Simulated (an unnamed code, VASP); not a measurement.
**One calculation of HgTe, two programs**

```xyz
6
Lattice="4.6554 0.0000 0.0000 -2.3277 4.0317 0.0000 0.0000 0.0000 10.4232" Properties=species:S:1:pos:R:3 pbc="T T T"
Hg    0.7359    1.2746    0.0000
Hg   -1.5918    2.7571    6.9488
Hg    3.1837    0.0000    3.4744
Te    1.1803    1.9577    5.2116
Te   -1.1974    2.0740    1.7372
Te    2.3949    0.0000    8.6860
```

Alike in both runs: task single point; functional r2SCAN; k mesh 6 × 6 × 4; occupations gaussian, width 0.05 eV; no spin polarisation.

```csv
,VASP,unnamed code
version,VASP 6.6.1,unnamed code
potentials or method,"VASP PAW PBE potentials, release 64 (Hg, Te), cutoff 520 eV","scalar-relativistic, plane waves, PAW"
valence electrons in the cell,54,108
```

The unnamed code gave:

| Quantity | Value |
| --- | --- |
| gap on the k mesh at the Fermi level (eV) | 0.88 |
| least direct gap on the mesh (eV) | 1.05 |
| pressure (GPa) | 0.0 |
| traceless stress, the component that is largest in VASP (GPa) | 0.15 |
| rms of the force components (eV/Å) | 0.074 |

**Question.** What did VASP give for the same quantities?

**Answer.** gap on the k mesh at the Fermi level (eV): 0.85; least direct gap on the mesh (eV): 1.03; pressure (GPa): 0.1; traceless stress, the component that is largest in VASP (GPa): 0.15; rms of the force components (eV/Å): 0.078.

VASP's potentials were made for PBE, not for r2SCAN. Atom by atom the forces differ by 0.014 eV/Å (rms over components). The functional is the same, so the differences come from potentials, cutoffs and numerics. VASP's potentials hold 54 valence electrons a cell and the unnamed code's 108, so a difference there can come from the potentials and not from the codes.

Spin-orbit coupling is off throughout.

Run times:

|  | VASP | unnamed code |
| --- | --- | --- |
| wall time | not given | 46 s |
| run on | 1 core | 2 threads |
| processor | Intel Xeon 6975P-C (Granite Rapids) | virtual AMD Turin (Zen 5) |
| launch command | `mpirun -np 1 vasp_std > vasp.out` | `dft run input.yaml --threads 2 --pin off --max-ram 5120MiB --backend cpu --events-out ev --progress --plain --runs-dir out` |

Each time is that of a single run on a shared host, so it is rough. A run may also have computed things that aren't shown. The unnamed code was a development build. These times show the scale of the cost.
